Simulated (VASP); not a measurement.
Runs of VASP 6.6.1 on Mn. The structure is that of space group Fm-3m (No. 225), or close to it. The cells are those of the table. This isn't the form of Mn at room conditions, which is a 58-atom cubic cell.

| cell | gap on the mesh (eV) | pressure (GPa) |
| --- | --- | --- |
| a = 2.478 Å, angles 60.0°, 1 atom | none | -0.3 |
| a = 2.510 Å, angles 60.0°, 1 atom | none | -10.3 |
| a = 2.494 Å, angles 60.0°, 1 atom | none | (a) |
| a = 2.526 Å, angles 60.0°, 1 atom | none | -14.6 |

Alike in all rows: task single point; level PBE; potentials or basis VASP PAW PBE potentials, release 64 (Mn_pv); no spin polarisation; k mesh 53 × 53 × 53; cutoff (eV) 520; smearing fermi-dirac 0.0612256 eV.

Problem. Fill in the values left out.

Solution. (a) -5.6.

Caveats: the run has no spin polarisation; the cell stands under tension (at least some runs).

A gap of «none» marks levels without a gap at the run's occupations.

Cost: 4 timed runs behind this (PBE single point) needed 4 to 9.3 min of wall time each, on one MPI rank of virtual AMD Turin. Launch command: `mpirun -np 1 vasp_std > vasp.out`. The hosts were shared, so the times are rough.
